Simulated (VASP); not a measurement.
# HgTe in VASP: further runs, part 2 of 2

VASP 6.6.1. The steps go on from the part before.

## Step 3: Single point, PBEsol (28.27 Å³/atom)

This run uses another cell than the first one, of 28.27 Å³/atom.

The input, INCAR:

```
SYSTEM = HgTe
PREC = Accurate ; ENCUT = 520
EDIFF = 1E-6 ; ISMEAR = -1
SIGMA = 0.05 ; LREAL = .FALSE.
LASPH = .TRUE. ; NELM = 60
ALGO = Normal ; ISIF = 2
LWAVE = .FALSE. ; LCHARG = .FALSE.
GGA = PS ; NBANDS = 26
```

The input, KPOINTS:

```
Automatic mesh
0
G
  6 6 5
  0 0 0
```

The input, POSCAR:

```
HgTe
1.0
    2.9314290629     -3.3961554883      0.0000000000
    2.9314290629      3.3961554883      0.0000000000
    0.0000000000      0.0000000000      5.6797940534
Hg Te
2 2
Direct
    0.6569500000      0.3430500000      0.2500000000
    0.3430500000      0.6569500000      0.7500000000
    0.2151910000      0.7848090000      0.2500000000
    0.7848090000      0.2151910000      0.7500000000
```

Potentials or basis: VASP PAW PBE potentials, release 64 (Hg, Te).

The run is started by

```
> cat potpaw_PBE.64/Hg/POTCAR potpaw_PBE.64/Te/POTCAR > POTCAR
> mpirun -np 1 vasp_std > vasp.out
```

OUTCAR:

```text
SYSTEM = HgTe
   PREC = Accurate
   ENCUT = 520
   EDIFF = 1E-6
   ISMEAR = -1
   LREAL = .FALSE.
   LASPH = .TRUE.
   NELM = 60
   ISIF = 2
   GGA = PS

 ion  position               nearest neighbor table
   1  0.657  0.343  0.250-   3 2.96   3 2.96   4 2.97   4 2.97   3 3.00   2 3.55   2 3.55
   2  0.343  0.657  0.750-   4 2.96   4 2.96   3 2.97   3 2.97   4 3.00   1 3.55   1 3.55
   3  0.215  0.785  0.250-   1 2.96   1 2.96   2 2.97   2 2.97   1 3.00
   4  0.785  0.215  0.750-   2 2.96   2 2.96   1 2.97   1 2.97   2 3.00

  LATTYP: Found a base centered orthorhombic cell.
 ALAT       =     5.8628581258
 B/A-ratio  =     1.1585323797
 C/A-ratio  =     0.9687756264

  Lattice vectors:

 A1 = (   2.9314290629,  -3.3961554883,   0.0000000000)
 A2 = (   2.9314290629,   3.3961554883,   0.0000000000)
 A3 = (   0.0000000000,   0.0000000000,   5.6797940534)

Analysis of symmetry for initial positions (statically):
=====================================================================
 Subroutine PRICEL returns:
 Original cell was already a primitive cell.

 Routine SETGRP: Setting up the symmetry group for a
 base centered orthorhombic supercell.

 Subroutine GETGRP returns: Found  8 space group operations
 (whereof  4 operations were pure point group operations)
 out of a pool of  8 trial point group operations.

The static configuration has the point symmetry C_2h.
 The point group associated with its full space group is D_2h.

Analysis of symmetry for dynamics (positions and initial velocities):
=====================================================================
 Subroutine PRICEL returns:
 Original cell was already a primitive cell.

 Routine SETGRP: Setting up the symmetry group for a
 base centered orthorhombic supercell.

 Subroutine GETGRP returns: Found  8 space group operations
 (whereof  4 operations were pure point group operations)
 out of a pool of  8 trial point group operations.

The dynamic configuration has the point symmetry C_2h.
 The point group associated with its full space group is D_2h.

 Subroutine INISYM returns: Found  8 space group operations
 (whereof  4 operations are pure point group operations),
 and found     1 'primitive' translations

----------------------------------------------------------------------------------------

                                     Primitive cell

  volume of cell :     113.0914

  direct lattice vectors                    reciprocal lattice vectors
     2.931429063 -3.396155488  0.000000000     0.170565274 -0.147225297  0.000000000
     2.931429063  3.396155488  0.000000000     0.170565274  0.147225297  0.000000000
     0.000000000  0.000000000  5.679794053     0.000000000  0.000000000  0.176062722

  length of vectors
     4.486329062  4.486329062  5.679794053     0.225317111  0.225317111  0.176062722

  position of ions in fractional coordinates (direct lattice)
     0.656950000  0.343050000  0.250000000
     0.343050000  0.656950000  0.750000000
     0.215191000  0.784809000  0.250000000
     0.784809000  0.215191000  0.750000000

  ion indices of the primitive-cell ions
   primitive index   ion index
                 1           1
                 2           2
                 3           3
                 4           4

----------------------------------------------------------------------------------------

 KPOINTS: Automatic mesh

Automatic generation of k-mesh.
 Grid dimensions read from file:
 generate k-points for:    6    6    5

 Generating k-lattice:

  Cartesian coordinates                     Fractional coordinates (reciprocal lattice)
     0.028427546 -0.024537549  0.000000000     0.166666667  0.000000000  0.000000000
     0.028427546  0.024537549  0.000000000     0.000000000  0.166666667  0.000000000
     0.000000000  0.000000000  0.035212544     0.000000000  0.000000000  0.200000000

  Length of vectors
     0.037552852  0.037552852  0.035212544

  Shift w.r.t. Gamma in fractional coordinates (k-lattice)
     0.000000000  0.000000000  0.000000000

 Subroutine IBZKPT returns following result:
 ===========================================

 Found     39 irreducible k-points:

 Following reciprocal coordinates:
            Coordinates               Weight
  0.000000  0.000000  0.000000      1.000000
  0.166667  0.000000  0.000000      4.000000
  0.333333 -0.000000  0.000000      4.000000
  0.500000  0.000000  0.000000      2.000000
  0.166667  0.166667  0.000000      2.000000
  0.333333  0.166667  0.000000      4.000000
[... 16 lines left out ...]
  0.333333  0.333333  0.200000      4.000000
  0.500000  0.333333  0.200000      8.000000
 [... further k-points ...]
   k-points           NKPTS =     39   k-points in BZ     NKDIM =     39   number of bands    NBANDS=     26
   number of dos      NEDOS =    301   number of ions     NIONS =      4
   total plane-waves  NPLWV =  54432
   dimension x,y,z NGX =    36 NGY =   36 NGZ =   42
   dimension x,y,z NGXF=    72 NGYF=   72 NGZF=   84
   ions per type =               2   2
   NGX,Y,Z   is equivalent  to a cutoff of  13.34, 13.34, 12.29 a.u.
   NGXF,Y,Z  is equivalent  to a cutoff of  26.68, 26.68, 24.59 a.u.
 SYSTEM =  HgTe
   PREC   = accura    normal or accurate (medium, high low for compatibility)
   ISTART =      0    job   : 0-new  1-cont  2-samecut
   ICHARG =      2    charge: 1-file 2-atom 10-const
   ISPIN  =      1    spin polarized calculation?
   LNONCOLLINEAR =      F non collinear calculations
   LSORBIT =      F    spin-orbit coupling
   LASPH  =      T    aspherical Exc in radial PAW
   ENCUT  =  520.0 eV  38.22 Ry    6.18 a.u.   8.34  8.34 10.56*2*pi/ulx,y,z
   NELM   =     60;   NELMIN=  2; NELMDL= -5     # of ELM steps
   EDIFF  = 0.1E-05   stopping-criterion for ELM
   LREAL  =      F    real-space projection
   EDIFFG = 0.1E-04   stopping-criterion for IOM
   NSW    =      0    number of steps for IOM
   IBRION =     -1    ionic relax: 0-MD 1-quasi-New 2-CG
   NFREE  =      0    steps in history (QN), initial steepest desc. (CG)
   ISIF   =      2    stress and relaxation
   ISYM   =      2    0-nonsym 1-usesym 2-fastsym
   POTIM  = 0.5000    time-step for ionic-motion
   TEBEG  =    0.0;   TEEND  =   0.0 temperature during run
   PSTRESS=    0.0 pullay stress
   NELECT =      36.0000    total number of electrons
   NUPDOWN=      -1.0000    fix difference up-down
   EMIN   =  10.00;   EMAX   =-10.00  energy-range for DOS
   EFERMI =   0.00;   METHOD = LEGACY
   ISMEAR =    -1;   SIGMA  =   0.05  broadening in eV -4-tet -1-fermi 0-gaus
   EFERMI_NEDOS =   21; number of points for ismear=-14 and -15
   IALGO  =     38    algorithm
   IMIX   =      4    mixing-type and parameters
     AMIX     =   0.40;   BMIX     =  1.00
     AMIX_MAG =   1.60;   BMIX_MAG =  1.00
  volume/ion in A,a.u.               =      28.27       190.79
  Fermi-wavevector in a.u.,A,eV,Ry     =   1.117804  2.112344 17.000299  1.249487
  Thomas-Fermi vector in A             =   2.254430
   LORBIT       =      0    0 simple, 1 ext, 2 COOP (PROOUT), +10 PAW based schemes
   GGA     = PS    functional components
   LHFCALC =     F    Hartree Fock is set to
   AEXX    =    0.0000 exact exchange contribution
   IVDW    =     0    specifies the selected vdW correction
   LEPSILON=     F    determine dielectric tensor
   LRPA    =     F    only Hartree local field effects (RPA)
 non-spin polarized calculation
  energy-cutoff  :      520.00
  volume of cell :      113.09
 maximum number of plane-waves:      3071
 NGX is ok and might be reduce to    36
   NGX = 17   NGY = 17   NGZ = 21

 number of electron      36.0000005 magnetization

 Free energy of the ion-electron system (eV)
  ---------------------------------------------------
  ext. energy  EPLUGINS =         0.00000000
  ---------------------------------------------------
  free energy    TOTEN  =        -8.30181730 eV

  energy without entropy =       -8.28978328  energy(sigma->0) =       -8.29580029

 E-fermi :   4.3004     XC(G=0): -10.0430

 val. band max:        4.2876044926   @ k =   0.0000   0.0000   0.0000
 cond. band min:       4.3042502037   @ k =   0.5000   0.3333   0.0000
 fundamental gap:      0.0166457111
 Fermi energy:         4.3003646850

 k-point     1 :       0.0000    0.0000    0.0000
  band No.  band energies     occupation
      1      -7.8838      2.00000
      2      -6.6206      2.00000
      3      -2.6732      2.00000
      4      -2.5645      2.00000
      5      -2.5261      2.00000
      6      -2.4808      2.00000
[... 18 lines left out ...]
     25      11.2858      0.00000
     26      11.6483      0.00000
[... 644 lines left out ...]
      4      -2.6246      2.00000
      5      -2.5878      2.00000
      6      -2.5199      2.00000
[... 18 lines left out ...]
     25      12.4856      0.00000
     26      12.6939      0.00000

 [... further k-points ...]
[... 5 lines left out ...]
  --------------------------------------------------------------------------------------
  -------------------------------------------------------------------------------------
  Total       -0.3244187     -0.4784190     -0.3458816      0.0000000     -0.0000000      0.0000000
  in kB       -4.5960729     -6.7778113     -4.9001406      0.0000000     -0.0000000      0.0000000
  external PRESSURE =      -5.4246749 kB  Pullay stress =       0.0000000 kB

 VOLUME and BASIS-vectors are now :
 -----------------------------------------------------------------------------
  energy-cutoff  :      520.00
  volume of cell :      113.09
      direct lattice vectors                 reciprocal lattice vectors
     2.931429063 -3.396155488  0.000000000     0.170565274 -0.147225297  0.000000000
     2.931429063  3.396155488  0.000000000     0.170565274  0.147225297  0.000000000
     0.000000000  0.000000000  5.679794053     0.000000000  0.000000000  0.176062722

 POSITION                                       TOTAL-FORCE (eV/Angst)
 -----------------------------------------------------------------------------------
      2.93143     -1.06605      1.41995         0.000000     -0.045700     -0.000000
      2.93143      1.06605      4.25985         0.000000      0.045700     -0.000000
      2.93143      1.93451      1.41995         0.000000     -0.010236      0.000000
      2.93143     -1.93451      4.25985         0.000000      0.010236     -0.000000
 -----------------------------------------------------------------------------------
    total drift:                                0.000000     -0.000000     -0.000000

  FREE ENERGIE OF THE ION-ELECTRON SYSTEM (eV)
  ---------------------------------------------------
  free  energy   TOTEN  =        -8.3018173014 eV

  energy  without entropy=       -8.2897832797  energy(sigma->0) =       -8.29580029
```

stdout:

```text
POSCAR found type information on POSCAR HgTe
 POSCAR found :  2 types and       4 ions
 scaLAPACK will be used
 -----------------------------------------------------------------------------
|                                                                             |
|                                                                             |
|     You enforced a specific xc type in the INCAR file but a different       |
|     I HOPE YOU KNOW WHAT YOU ARE DOING!                                     |
|                                                                             |
 -----------------------------------------------------------------------------

 LDA part: xc-table for (Slater+PW92), standard interpolation
 POSCAR, INCAR and KPOINTS ok, starting setup
 FFT: planning ... GRIDC
 FFT: planning ... GRID_SOFT
 FFT: planning ... GRID
 WAVECAR not read
 entering main loop
```

Run time: 46 s. Hardware: 1 thread of Intel Xeon 6975P-C (Granite Rapids), shared host; peak memory 0.28 GiB.

What came out:

```yaml
Free_energy: -8.3018 eV
Pressure: -0.5 GPa
Largest_force: 0.046 eV/Å
Band_gap_on_the_k_mesh: zero (bands 18 and 19 overlap by 2.32 eV)
```

Forces in eV/Å, atoms in the order of the input:
```
Hg   0.000 -0.046  0.000
Hg   0.000  0.046  0.000
Te   0.000 -0.010  0.000
Te   0.000  0.010  0.000
```

Levels at points of the mesh, in eV from the Fermi level:
| k point | band 16 | band 17 | band 18 | band 19 | band 20 | band 21 |
| --- | --- | --- | --- | --- | --- | --- |
| (0.00, 0.00, 0.00) | -2.59 | -1.03 | -0.32 | -0.30 | -0.01 | 4.07 |
| (0.50, 0.00, 0.00) | -1.97 | -0.79 | -0.51 | 1.55 | 2.58 | 3.08 |
| (0.50, 0.50, 0.00) | -1.89 | -1.88 | -1.87 | -1.82 | -1.45 | 3.19 |

Caveat: the PAW data sets were made with another functional, which shifts forces and pressure a little; spin-orbit coupling is left out, which moves the levels of the heavy elements.

## Step 4: Single point, PBEsol (atoms moved at random)

The input, INCAR:

```
SYSTEM = HgTe
PREC = Accurate
ENCUT = 520
EDIFF = 1E-6
ISMEAR = -1
SIGMA = 0.05
LREAL = .FALSE.
LASPH = .TRUE.
NELM = 100
ALGO = Normal
ISIF = 2
LWAVE = .FALSE.
LCHARG = .FALSE.
GGA = PS
NBANDS = 26
```

The input, KPOINTS:

```
regular mesh
0
G
  6 6 5
  0 0 0
```

The input, POSCAR:

```
HgTe
1.0
    2.9925180000     -3.4669290000      0.0000000000
    2.9925180000      3.4669290000      0.0000000000
    0.0000000000      0.0000000000      5.7981570000
Hg Te
2 2
Direct
    0.6498880000      0.3522110000      0.2496230000
    0.3403010000      0.6576590000      0.7548350000
    0.2171920000      0.7869520000      0.2560250000
    0.7922270000      0.2265680000      0.7529870000
```

The run is started by

```
> cat potpaw_PBE.64/Hg/POTCAR potpaw_PBE.64/Te/POTCAR > POTCAR
> mpirun -np 1 vasp_std > vasp.out
```

It took 1.8 min on 1 thread of Intel Xeon 6975P-C (Granite Rapids), shared host; peak memory 0.4 GiB.

Results (log left out):

```yaml
Free_energy: -8.2074 eV
Pressure: -3.2 GPa
Largest_force: 0.269 eV/Å
Band_gap_on_the_k_mesh: zero (bands 18 and 19 overlap by 1.97 eV)
```

Forces in eV/Å, atoms in the order of the input:
```
Hg   0.005 -0.061  0.031
Hg   0.137  0.005  0.004
Te   0.053 -0.130 -0.030
Te  -0.194  0.186 -0.005
```

Stress tensor (GPa, compression positive):
```
-3.42 -0.04  0.00
-0.04 -2.59 -0.04
 0.00 -0.04 -3.46
```

Levels at points of the mesh, in eV from the Fermi level:
| k point | band 15 | band 16 | band 17 | band 18 | band 19 | band 20 | band 21 | band 22 |
| --- | --- | --- | --- | --- | --- | --- | --- | --- |
| (0.00, 0.00, 0.00) | -2.58 | -2.38 | -0.91 | -0.39 | -0.30 | -0.04 | 4.04 | 5.17 |
| (0.50, 0.00, 0.00) | -2.32 | -1.85 | -0.78 | -0.50 | 1.39 | 2.56 | 3.04 | 4.53 |
| (0.00, 0.50, 0.00) | -2.41 | -1.78 | -0.79 | -0.50 | 1.48 | 2.52 | 2.92 | 4.53 |
| (0.50, 0.50, 0.00) | -1.98 | -1.95 | -1.73 | -1.70 | -1.58 | -1.30 | 3.23 | 5.28 |

Caveat: the cell differs from its parent crystal (atoms moved at random); the cell stands under tension; the PAW data sets were made with another functional, which shifts forces and pressure a little; spin-orbit coupling is left out, which moves the levels of the heavy elements.

## Step 5: Single point, PBEsol

This run uses another cell than the first one, of 30.08 Å³/atom.

The input, INCAR:

```
  PREC = Accurate
  ENCUT = 520
  EDIFF = 1E-6
  ISMEAR = 0
  SIGMA = 0.05
  LREAL = False
  LASPH = True
  NELM = 100
  ALGO = Normal
  ISIF = 2
  LWAVE = False
  LCHARG = False
  GGA = PS
  NBANDS = 26
```

The input, KPOINTS:

```
regular mesh
0
Gamma
  4 4 4
```

POSCAR is that of step 4.

The run is started by

```
> cat potpaw_PBE.64/Hg/POTCAR potpaw_PBE.64/Te/POTCAR > POTCAR
> mpirun -np 1 vasp_std > vasp.out
```

Wall time 76 s (1 thread of Intel Xeon 6975P-C (Granite Rapids), shared host); peak memory 0.29 GiB.

Results (log left out):

| Quantity | Value |
| --- | --- |
| Free energy | -8.1815 eV |
| Pressure | -2.9 GPa |
| Largest force | 0.224 eV/Å |
| Band gap on the k mesh | zero (bands 18 and 19 overlap by 1.99 eV) |

Forces in eV/Å, atoms in the order of the input:
```
Hg   0.008 -0.036  0.028
Hg   0.117 -0.028  0.000
Te   0.051 -0.076 -0.027
Te  -0.175  0.140 -0.002
```

Stress tensor (GPa, compression positive):
```
-3.11 -0.01  0.00
-0.01 -2.08 -0.04
 0.00 -0.04 -3.63
```

Levels at points of the mesh, in eV from the Fermi level:
```tsv
k point	band 14	band 15	band 16	band 17	band 18	band 19	band 20	band 21	band 22	band 23
(0.00, 0.00, 0.00)	-2.67	-2.63	-2.42	-0.95	-0.43	-0.33	-0.09	3.99	5.11	6.13
(0.50, 0.00, 0.00)	-3.78	-2.36	-1.88	-0.83	-0.55	1.34	2.51	2.99	4.48	5.12
(0.00, 0.50, 0.00)	-3.81	-2.44	-1.82	-0.83	-0.54	1.43	2.48	2.87	4.48	4.96
(0.50, 0.50, 0.00)	-4.01	-2.02	-2.01	-1.78	-1.73	-1.63	-1.35	3.18	5.23	6.96
(0.00, 0.00, 0.50)	-3.56	-1.79	-1.74	-1.25	-1.22	1.41	1.46	4.70	4.82	4.91
(0.50, 0.00, 0.50)	-5.33	-0.94	-0.90	0.24	0.25	1.84	1.96	3.81	3.86	4.54
(0.00, 0.50, 0.50)	-5.32	-0.92	-0.86	0.25	0.28	1.84	1.90	3.68	3.73	4.57
(0.50, 0.50, 0.50)	-4.44	-3.10	-3.06	-2.91	-2.90	2.08	2.11	5.52	5.55	6.82
```

Caveat: the PAW data sets were made with another functional, which shifts forces and pressure a little; spin-orbit coupling is left out, which moves the levels of the heavy elements.

## Step 6: Single point, PBEsol

This run uses another cell than the first one, of 30.08 Å³/atom.

The input, INCAR:

```
PREC = Accurate
ENCUT = 520
EDIFF = 1E-6
ISMEAR = 0
SIGMA = 0.025
LREAL = False
LASPH = True
NELM = 80
ALGO = Normal
ISIF = 2
LWAVE = False
LCHARG = True
GGA = PS
LELF = True
LVHAR = True
NBANDS = 26
```

The input, KPOINTS:

```
Automatic mesh
0
Gamma
  4 4 4
```

POSCAR is that of step 5.

Potentials or basis: VASP PAW PBE potentials, release 64 (Hg, Te).

The run is started by

```
> cat potpaw_PBE.64/Hg/POTCAR potpaw_PBE.64/Te/POTCAR > POTCAR
> mpirun -np 1 vasp_std > vasp.out
```

It took 93 s on 1 thread of Intel Xeon 6975P-C (Granite Rapids), shared host; peak memory 0.29 GiB.

The run converged. Its results:

```yaml
Free_energy: -8.1810 eV
Pressure: -2.9 GPa
Largest_force: 0.229 eV/Å
Band_gap_on_the_k_mesh: zero (bands 18 and 19 overlap by 1.99 eV)
```

Forces on the atoms (eV/Å):
```
Hg   0.003 -0.035  0.028
Hg   0.120 -0.029  0.000
Te   0.062 -0.070 -0.027
Te  -0.185  0.134 -0.001
```

Stress tensor (GPa, compression positive):
```
-3.11 -0.04  0.00
-0.04 -2.09 -0.04
 0.00 -0.04 -3.60
```

Levels at points of the mesh, in eV from the Fermi level:
```tsv
k point	band 16	band 17	band 18	band 19	band 20	band 21
(0.00, 0.00, 0.00)	-2.42	-0.95	-0.43	-0.32	-0.09	3.99
(0.50, 0.00, 0.00)	-1.88	-0.82	-0.55	1.35	2.51	2.99
(0.00, 0.50, 0.00)	-1.81	-0.83	-0.54	1.43	2.48	2.87
(0.50, 0.50, 0.00)	-2.00	-1.78	-1.72	-1.62	-1.34	3.19
(0.00, 0.00, 0.50)	-1.73	-1.24	-1.21	1.42	1.46	4.71
(0.50, 0.00, 0.50)	-0.89	0.24	0.26	1.85	1.96	3.81
(0.00, 0.50, 0.50)	-0.85	0.26	0.29	1.85	1.90	3.68
(0.50, 0.50, 0.50)	-3.05	-2.91	-2.90	2.08	2.11	5.53
```

Caveat: the PAW data sets were made with another functional, which shifts forces and pressure a little; spin-orbit coupling is left out, which moves the levels of the heavy elements.

## Step 7: The runs side by side

| cell | k mesh | smearing | gap on the mesh (eV) | pressure (GPa) | largest force (eV/Å) |
| --- | --- | --- | --- | --- | --- |
| a = 4.670, b = 4.670, c = 5.912 Å, angles 90.0, 90.0, 98.4°, 4 atoms, atomic positions A | 6 × 6 × 5 | fermi-dirac 0.05 eV | none | -5.1 | 0.32 |
| a = 4.486, b = 4.486, c = 5.680 Å, angles 90.0, 90.0, 98.4°, 4 atoms, atomic positions A | 6 × 6 × 5 | fermi-dirac 0.05 eV | none | -0.5 | 0.05 |
| a = 4.580, b = 4.580, c = 5.798 Å, angles 90.0, 90.0, 98.4°, 4 atoms, atomic positions B | 6 × 6 × 5 | fermi-dirac 0.05 eV | none | -3.2 | 0.27 |
| a = 4.580, b = 4.580, c = 5.798 Å, angles 90.0, 90.0, 98.4°, 4 atoms, atomic positions B | 4 × 4 × 4 | gaussian 0.05 eV | none | -2.9 | 0.22 |
| a = 4.580, b = 4.580, c = 5.798 Å, angles 90.0, 90.0, 98.4°, 4 atoms, atomic positions B | 4 × 4 × 4 | gaussian 0.025 eV | none | -2.9 | 0.23 |

Alike in all rows: task single point; level PBEsol; potentials or basis VASP PAW PBE potentials, release 64 (Hg, Te); no spin polarisation; cutoff (eV) 520.

Caveats: the PAW data sets were made with another functional, which shifts forces and pressure a little; spin-orbit coupling is left out, which moves the levels of the heavy elements; the cell stands under tension (at least some runs).

Total energies depend on the potentials used, so only differences within one code and one set of settings carry meaning.
